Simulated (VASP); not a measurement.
# WSeS in VASP: notebook

Runs on WSeS. Level: PBE+D3(BJ). Tasks: single point.

Program: VASP 6.6.1. These are calculated values, not measurements. Logs are shortened: lines on timing, memory, paths and dates and some standing lists are left out, and cuts for length are marked.

**1. The cell of the first run**

The cell holds a slab with vacuum, 3 atoms: a = 3.264 Å, b = 3.264 Å, c = 32.000 Å, α = 90.00°, β = 90.00°, γ = 120.00°.

**2. Single point, PBE+D3(BJ)**

File INCAR:

```
PREC = Accurate ; ENCUT = 400
EDIFF = 1E-6 ; ISMEAR = 0
SIGMA = 0.02 ; LREAL = False
LASPH = True ; NELM = 120
ALGO = Normal ; ISIF = 2
LWAVE = False ; LCHARG = False
LDIPOL = True ; IDIPOL = 3
DIPOL = 0.5 0.5 0.500 ; GGA = PE
IVDW = 12 ; NBANDS = 20
GGA_COMPAT = False ; NELMDL = -8
```

File KPOINTS:

```
Automatic mesh
0
Gamma
  12 12 1
```

File POSCAR:

```
WSeS
1.0
    3.2640000000      0.0000000000      0.0000000000
   -1.6320000000      2.8267069180      0.0000000000
    0.0000000000      0.0000000000     32.0000000000
W S Se
1 1 1
Direct
    0.0000000000      0.0000000000      0.5018806933
    0.3333333333      0.6666666667      0.5509274238
    0.3333333333      0.6666666667      0.4472399238
```

Potentials or basis: VASP PAW PBE potentials, release 64 (W_sv, S, Se).

Started as:

```console
cat potpaw_PBE.64/W_sv/POTCAR potpaw_PBE.64/S/POTCAR potpaw_PBE.64/Se/POTCAR > POTCAR
mpirun -np 1 vasp_std > vasp.out
```

OUTCAR:

```text
PREC = Accurate
   ENCUT = 400
   EDIFF = 1E-6
   ISMEAR = 0
   LREAL = False
   LASPH = True
   NELM = 120
   ISIF = 2
   GGA = PE
   IVDW = 12
   NELMDL = -8
 IVDW          = 12

 ion  position               nearest neighbor table
   1  0.000  0.000  0.502-   2 2.45   2 2.45   2 2.45   3 2.57   3 2.57   3 2.57
   2  0.333  0.667  0.551-   1 2.45   1 2.45   1 2.45
   3  0.333  0.667  0.447-   1 2.57   1 2.57   1 2.57

  LATTYP: Found a hexagonal cell.
 ALAT       =     3.2640000000
 C/A-ratio  =     9.8039215686

  Lattice vectors:

 A1 = (   3.2640000000,   0.0000000000,   0.0000000000)
 A2 = (  -1.6320000000,   2.8267069180,   0.0000000000)
 A3 = (   0.0000000000,   0.0000000000,  32.0000000000)

Analysis of symmetry for initial positions (statically):
=====================================================================
 Subroutine PRICEL returns:
 Original cell was already a primitive cell.

 Routine SETGRP: Setting up the symmetry group for a
 hexagonal supercell.

 Subroutine GETGRP returns: Found  6 space group operations
 (whereof  6 operations were pure point group operations)
 out of a pool of 24 trial point group operations.

The static configuration has the point symmetry C_3v.

Analysis of symmetry for dynamics (positions and initial velocities):
=====================================================================
 Subroutine PRICEL returns:
 Original cell was already a primitive cell.

 Routine SETGRP: Setting up the symmetry group for a
 hexagonal supercell.

 Subroutine GETGRP returns: Found  6 space group operations
 (whereof  6 operations were pure point group operations)
 out of a pool of 24 trial point group operations.

The dynamic configuration has the point symmetry C_3v.

 Subroutine INISYM returns: Found  6 space group operations
 (whereof  6 operations are pure point group operations),
 and found     1 'primitive' translations

----------------------------------------------------------------------------------------

                                     Primitive cell

  volume of cell :     295.2439

  direct lattice vectors                    reciprocal lattice vectors
     3.264000000  0.000000000  0.000000000     0.306372549  0.176884274  0.000000000
    -1.632000000  2.826706918  0.000000000     0.000000000  0.353768547  0.000000000
     0.000000000  0.000000000 32.000000000     0.000000000  0.000000000  0.031250000

  length of vectors
     3.264000000  3.264000000 32.000000000     0.353768547  0.353768547  0.031250000

[... 80 lines left out ...]
   IBRION =     -1    ionic relax: 0-MD 1-quasi-New 2-CG
   NFREE  =      0    steps in history (QN), initial steepest desc. (CG)
   ISIF   =      2    stress and relaxation
   ISYM   =      2    0-nonsym 1-usesym 2-fastsym
   POTIM  = 0.5000    time-step for ionic-motion
   TEBEG  =    0.0;   TEEND  =   0.0 temperature during run
   PSTRESS=    0.0 pullay stress
   NELECT =      26.0000    total number of electrons
   NUPDOWN=      -1.0000    fix difference up-down
   EMIN   =  10.00;   EMAX   =-10.00  energy-range for DOS
   EFERMI =   0.00;   METHOD = LEGACY
   ISMEAR =     0;   SIGMA  =   0.02  broadening in eV -4-tet -1-fermi 0-gaus
   EFERMI_NEDOS =   21; number of points for ismear=-14 and -15
   IALGO  =     38    algorithm
   IMIX   =      4    mixing-type and parameters
     AMIX     =   0.40;   BMIX     =  1.00
     AMIX_MAG =   1.60;   BMIX_MAG =  1.00
  volume/ion in A,a.u.               =      98.41       664.13
  Fermi-wavevector in a.u.,A,eV,Ry     =   0.728348  1.376378  7.217767  0.530491
  Thomas-Fermi vector in A             =   1.819799
   LORBIT       =      0    0 simple, 1 ext, 2 COOP (PROOUT), +10 PAW based schemes
   GGA     = PE    functional components
   LHFCALC =     F    Hartree Fock is set to
   AEXX    =    0.0000 exact exchange contribution
   IVDW    =    12    specifies the selected vdW correction
   LEPSILON=     F    determine dielectric tensor
   LRPA    =     F    only Hartree local field effects (RPA)
 non-spin polarized calculation
 Gauss-broadening in eV      SIGMA  =   0.02
  energy-cutoff  :      400.00
  volume of cell :      295.24
 maximum number of plane-waves:      5398
 NGX is ok and might be reduce to    24
   NGX = 11   NGY = 11   NGZ =105

 number of electron      25.9999997 magnetization

 dipolmoment           0.000000      0.000000      0.036369 electrons x Angstroem

 Free energy of the ion-electron system (eV)
  ---------------------------------------------------
  ext. energy  EPLUGINS =         0.00000000
  ---------------------------------------------------
  free energy    TOTEN  =       -22.59286921 eV

  energy without entropy =      -22.59286921  energy(sigma->0) =      -22.59286921

 E-fermi :  -2.9711     XC(G=0):  -2.4905

 val. band max:       -3.0986444213   @ k =   0.3333   0.3333   0.0000
 cond. band min:      -1.4016121292   @ k =   0.1667   0.1667   0.0000
 fundamental gap:      1.6970322921
 Fermi energy:        -2.9711086690

 k-point     1 :       0.0000    0.0000    0.0000
  band No.  band energies     occupation
      1     -77.2122      2.00000
      2     -41.4163      2.00000
      3     -41.2904      2.00000
      4     -41.2904      2.00000
      5     -17.6867      2.00000
      6     -16.3182      2.00000
[... 426 lines left out ...]
     19       3.6030      0.00000
     20       5.9013      0.00000

------------------------ aborting loop because EDIFF is reached ----------------------------------------

 vacuum level on the upper side and lower side of the slab       (xc-potential included)         0.339        -0.359

 Edisp (eV)   -0.93914

 E8    (eV) :    -0.4348

  FORCE on cell =-STRESS in cart. coord.  units (eV):
  Direction    XX          YY          ZZ          XY          YZ          ZX
  --------------------------------------------------------------------------------------
  -------------------------------------------------------------------------------------
  Total      -2.02864    -2.02864    -2.46418     0.00000    -0.00000     0.00000
  in kB     -11.00867   -11.00867   -13.37219     0.00000    -0.00000     0.00000
  external pressure =      -11.80 kB  Pullay stress =        0.00 kB

 VOLUME and BASIS-vectors are now :
 -----------------------------------------------------------------------------
  energy-cutoff  :      400.00
  volume of cell :      295.24
      direct lattice vectors                 reciprocal lattice vectors
     3.264000000  0.000000000  0.000000000     0.306372549  0.176884274  0.000000000
    -1.632000000  2.826706918  0.000000000     0.000000000  0.353768547  0.000000000
     0.000000000  0.000000000 32.000000000     0.000000000  0.000000000  0.031250000

 POSITION                                       TOTAL-FORCE (eV/Angst)
 -----------------------------------------------------------------------------------
      0.00000      0.00000     16.06018        -0.000000     -0.000000      0.018486
     -0.00000      1.88447     17.62968        -0.000000     -0.000000     -0.744903
     -0.00000      1.88447     14.31168         0.000000      0.000000      0.726417
 -----------------------------------------------------------------------------------
    total drift:                                0.000000     -0.000000     -0.000422

  FREE ENERGIE OF THE ION-ELECTRON SYSTEM (eV)
  ---------------------------------------------------
  free  energy   TOTEN  =       -23.5320064928 eV

  energy  without entropy=      -23.5320064928  energy(sigma->0) =      -23.53200649

 vacuum level on the upper side and lower side of the slab         2.616         1.904
```

OSZICAR:

```text
N       E                     dE             d eps       ncg     rms          rms(c)
DAV:   1     0.153323226853E+03    0.15332E+03   -0.11541E+04   976   0.790E+02
DAV:   2    -0.774159940908E+01   -0.16106E+03   -0.15565E+03  1044   0.193E+02
DAV:   3    -0.236466901759E+02   -0.15905E+02   -0.15838E+02  1076   0.602E+01
[... 18 lines left out ...]
DAV:  22    -0.225928419424E+02   -0.15067E-04   -0.25243E-07   796   0.209E-03    0.148E-03
DAV:  23    -0.225928614133E+02   -0.19471E-04   -0.48213E-07   796   0.211E-03    0.146E-03
DAV:  24    -0.225928645562E+02   -0.31429E-05   -0.46131E-08   696   0.836E-04    0.540E-04
DAV:  25    -0.225928686163E+02   -0.40601E-05   -0.87429E-08   680   0.757E-04    0.294E-04
DAV:  26    -0.225928692060E+02   -0.58969E-06   -0.36265E-09   580   0.237E-04
   1 F= -.23532006E+02 E0= -.23532006E+02  d E =-.342944E-21
```

stdout:

```text
POSCAR found type information on POSCAR W S Se
 POSCAR found :  3 types and       3 ions
 scaLAPACK will be used
 LDA part: xc-table for (Slater+PW92), standard interpolation
 POSCAR, INCAR and KPOINTS ok, starting setup
 FFT: planning ... GRIDC
 FFT: planning ... GRID_SOFT
 FFT: planning ... GRID
 WAVECAR not read
 entering main loop
```

It took 4.2 min on 1 thread of Intel Xeon (Emerald Rapids), shared host; peak memory 0.38 GiB.

Results:

| Item | Value |
| --- | --- |
| Free energy | -23.5320 eV |
| Largest force | 0.745 eV/Å |
| Band gap on the k mesh | 1.70 eV (least direct gap 1.73 eV) |
| Dispersion energy per atom | -0.313 eV |

Forces in eV/Å, atoms in the order of the input:
```
W    0.000  0.000  0.018
S    0.000  0.000 -0.745
Se   0.000  0.000  0.726
```

Caveat: spin-orbit coupling is left out, which moves the levels of the heavy elements.

**3. Single point, PBE+D3(BJ)**

File INCAR:

```
SYSTEM = WSeS
  ALGO = Normal
  DIPOL = 0.5 0.5 0.500
  EDIFF = 1E-6
  ENCUT = 400
  GGA = PE
  GGA_COMPAT = .False.
  IDIPOL = 3
  ISIF = 2
  ISMEAR = 0
  IVDW = 12
  LASPH = .True.
  LCHARG = .True.
  LDIPOL = .True.
  LELF = .True.
  LREAL = .False.
  LVACPOTAV = .True.
  LVHAR = .True.
  LWAVE = .False.
  NBANDS = 20
  NELM = 120
  NELMDL = -8
  PREC = Accurate
  SIGMA = 0.02
```

File KPOINTS:

```
k-points
0
Gamma
  12 12 1
  0 0 0
```

File POSCAR:

```
WSeS
1.0
    3.2640000000      0.0000000000      0.0000000000
   -1.6320000000      2.8267069180      0.0000000000
    0.0000000000      0.0000000000     32.0000000000
W S Se
1 1 1
Direct
    0.0000000000      0.0000000000      0.5018326433
    0.3333333333      0.6666666667      0.5500367988
    0.3333333333      0.6666666667      0.4481305488
```

Potentials or basis: VASP PAW PBE potentials, release 64 (W_sv, S, Se).

Started as:

```console
cat potpaw_PBE.64/W_sv/POTCAR potpaw_PBE.64/S/POTCAR potpaw_PBE.64/Se/POTCAR > POTCAR
mpirun -np 1 vasp_std > vasp.out
```

It took 2.8 min on 1 thread of Intel Xeon (Emerald Rapids), shared host; peak memory 0.38 GiB.

It converged, with:

| Property | Result |
| --- | --- |
| Free energy | -23.5604 eV |
| Largest force | 0.272 eV/Å |
| Band gap on the k mesh | 1.67 eV |
| Dispersion energy per atom | -0.315 eV |

Forces in eV/Å, atoms in the order of the input:
```
W    0.000  0.000  0.038
S    0.000  0.000 -0.272
Se   0.000  0.000  0.234
```

Levels at points of the mesh, in eV from the valence-band top:
```csv
k point,band 11,band 12,band 13,band 14,band 15,band 16
"(0.00, 0.00, 0.00)",-1.27,-1.27,-0.06,2.86,2.86,3.09
"(0.50, 0.00, 0.00)",-2.11,-1.04,-0.89,2.57,2.91,3.78
```

Caveat: spin-orbit coupling is left out, which moves the levels of the heavy elements.
